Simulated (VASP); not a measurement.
A run of VASP 6.6.1 is set up as follows.

The input INCAR:

```
SYSTEM = Ni
ALGO = Normal
EDIFF = 1E-7
ENCUT = 520
GGA = RE
ISIF = 2
ISMEAR = -1
LASPH = .TRUE.
LCHARG = .TRUE.
LELF = .TRUE.
LREAL = .FALSE.
LVHAR = .TRUE.
LWAVE = .FALSE.
NBANDS = 28
NELM = 80
PREC = Accurate
SIGMA = 0.1
```

The input KPOINTS:

```
k-points
0
G
  16 16 5
  0 0 0
```

File POSCAR:

```
Ni
1.0
    2.5010789722      0.0000000000      0.0000000000
   -1.2505394861      2.1659979268      0.0000000000
    0.0000000000      0.0000000000      8.1945720621
Ni
4
Direct
    0.0000000000      0.0000000000      0.0000000000
    0.0000000000      0.0000000000      0.5000000000
    0.3333333333      0.6666666667      0.2500000000
    0.6666666667      0.3333333333      0.7500000000
```

Potentials or basis: VASP PAW PBE potentials, release 64 (Ni).

Run with:

```sh
$ cat potpaw_PBE.64/Ni/POTCAR > POTCAR
$ mpirun -np 1 vasp_std > vasp.out
```

(1) What does it give for the band gap on the k mesh?

(2) What does it give for the pressure?

Answers

(1) zero (bands 20 and 21 overlap by 0.55 eV).

(2) 0.2 GPa.

Caveat: the PAW data sets were made with another functional, which shifts forces and pressure a little; the run has no spin polarisation.

The revPBE single point behind this (4 atoms in its input) took 4.1 min on one MPI rank of AMD EPYC 7R13. The host was shared, so the time is rough.
